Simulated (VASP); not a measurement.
## Mg2Si3N3: single point with PBE

Mg2Si3N3:

```xyz
8
Lattice="0.0000 3.7145 5.9120 2.9360 0.0000 5.9120 2.9360 3.7145 0.0000" Properties=species:S:1:pos:R:3 pbc="T T T"
Mg    4.4040    5.5717    8.8680
Mg    1.4680    1.8572    2.9560
Si    2.9360    3.7145    5.9120
Si    1.4680    1.8572    0.0000
Si    1.4680    1.8572    5.9120
N     0.0000    0.0000    0.0000
N     1.4680    3.7145    2.9560
N     1.4680    0.0000    2.9560
```

The cell was generated, and may not be a known phase.

```json
{
 "Program": "VASP 6.6.1",
 "Task": "single point",
 "Functional": "PBE",
 "Potentials or basis": "VASP PAW PBE potentials, release 64 (Mg_sv, Si, N)",
 "Cutoff": "840 eV",
 "k mesh": "4 × 4 × 4",
 "Occupations": "gaussian, width 0.2 eV",
 "Spin": "no spin polarisation"
}
```

```json
{"Pressure": "-0.2 GPa", "Band gap on the k mesh": "zero (an odd number of electrons rules out a gap without spin polarisation)"}
```

Stress tensor (GPa, compression positive):
```
-0.23  0.00  0.00
 0.00 -0.39  0.00
 0.00  0.00 -0.01
```

Levels at points of the mesh, in eV from the Fermi level:
```csv
k point,band 20,band 21,band 22,band 23,band 24,band 25,band 26,band 27
"(0.00, 0.00, 0.00)",-1.99,-1.85,-0.42,-0.04,0.39,0.72,0.89,1.43
"(0.50, 0.00, 0.00)",-2.27,-1.16,-1.07,-0.21,-0.12,0.11,0.66,2.25
"(0.50, 0.50, 0.00)",-2.00,-1.75,-1.39,-0.81,-0.15,0.39,0.73,0.74
"(0.50, 0.00, 0.50)",-1.36,-0.59,-0.23,-0.03,0.21,0.21,0.77,1.20
"(0.00, 0.50, 0.50)",-1.36,-1.34,-0.58,-0.54,0.07,0.54,0.75,1.31
```

Wall time 3 min on 1 thread of Intel(R) Xeon(R) 6975P-C (Granite Rapids) (shared host), peak memory 0.56 GiB.

Caveat: the k points lie up to 0.37 Å⁻¹ apart, too coarse for converged energies and pressures of a metal; an odd number of electrons without spin polarisation forces a metal; a magnetic or distorted state may lie lower.
